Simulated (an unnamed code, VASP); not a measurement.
**One calculation of ScAl2N3, two programs**

Contents of INCAR:

```
PREC     = Accurate       # precision mode
ENCUT    = 600            # plane-wave cutoff, eV
EDIFF    = 1E-6           # SCF threshold, eV
ISMEAR   = 0              # smearing method
SIGMA    = 0.1            # smearing width, eV
LREAL    = False          # projectors in reciprocal space
LASPH    = True           # aspherical terms in the spheres
NELM     = 60             # most SCF steps
ALGO     = Normal         # electronic algorithm
ISIF     = 3              # what is computed and relaxed
LWAVE    = False          # write WAVECAR
LCHARG   = False          # write CHGCAR
GGA      = PE             # functional
IBRION   = 2              # ionic algorithm
NSW      = 90             # ionic steps
EDIFFG   = -0.04          # ionic threshold
```

File KPOINTS:

```
Automatic mesh
0
Gamma
  6 6 4
```

Contents of POSCAR:

```
ScAl2N3
1.0
    3.9235460400      0.0000000000      0.0000000000
   -1.9617730200      3.3978905400      0.0000000000
    0.0000000000      0.0000000000      7.2020153400
Sc Al N
1 2 3
Direct
    0.0000000000      0.0000000000      0.5000000000
    0.3333333300      0.6666666700      0.0000000000
    0.6666666700      0.3333333300      0.0000000000
    0.0000000000      0.0000000000      0.0000000000
    0.3333333300      0.6666666700      0.5000000000
    0.6666666700      0.3333333300      0.5000000000
```

Input for the unnamed code:

```yaml
crystal:
  lattice:
    - [3.92354604, 0.0, 0.0]
    - [-1.96177302, 3.39789054, 0.0]
    - [0.0, 0.0, 7.20201534]
  atoms:
    - { symbol: Sc, position: [0.0, 0.0, 0.5] }
    - { symbol: Al, position: [0.33333333, 0.66666667, 0.0] }
    - { symbol: Al, position: [0.66666667, 0.33333333, 0.0] }
    - { symbol: "N", position: [0.0, 0.0, 0.0] }
    - { symbol: "N", position: [0.33333333, 0.66666667, 0.5] }
    - { symbol: "N", position: [0.66666667, 0.33333333, 0.5] }
basis:
  ecutwfc: 420
kpoints:
  mp_grid: { grid: [6, 6, 4] }
hamiltonian:
  xc: pbe
scf:
  occupations: { method: gaussian, width: 0.1 }
  lower_state_search: "off"
output:
  forces: true
  stress: true
  eigenvalues: true
relax:
  adjacent_minimum: "off"
  f_tol: 0.04
  max_steps: 70
  cell: { stress_tol: 0.4 }
```

Alike in both runs: task relaxation of cell and atoms; functional PBE; k mesh 6 × 6 × 4; occupations gaussian, width 0.1 eV; no spin polarisation.

|  | VASP | unnamed code |
| --- | --- | --- |
| version | VASP 6.6.1 | unnamed code |
| potentials or method | VASP PAW PBE potentials, release 64 (Sc_sv, Al, N), cutoff 600 eV | scalar-relativistic, plane waves, PAW |
| valence electrons in the cell | 32 | 32 |

The unnamed code gave:

- gap on the k mesh at the Fermi level, each at its own relaxed structure (eV): none
- relaxed volume (Å³/atom): 11.85
- relaxed cell length with the largest relative difference (Å): 4.615

Problem. Estimate VASP's values.

Solution. gap on the k mesh at the Fermi level, each at its own relaxed structure (eV): none; relaxed volume (Å³/atom): 11.76; relaxed cell length with the largest relative difference (Å): 4.583.

A gap of «none» marks a metal or a gap that the smearing closes.

Noted on VASP's run: the volume moved by over 15 %.

Cost of the runs:

- unnamed code: 109 s of wall time on 1 thread of an Intel Xeon at 2.5 GHz (Skylake/Cascade Lake), started by `dft run input.yaml --threads 1 --pin off --max-ram 2560MiB --backend cpu --events-out ev --progress --plain --runs-dir out`.

Each run was timed once on a host shared with other jobs, which can slow it. The unnamed code's time covers its whole relaxation, of 18 steps. The unnamed code was a development build.
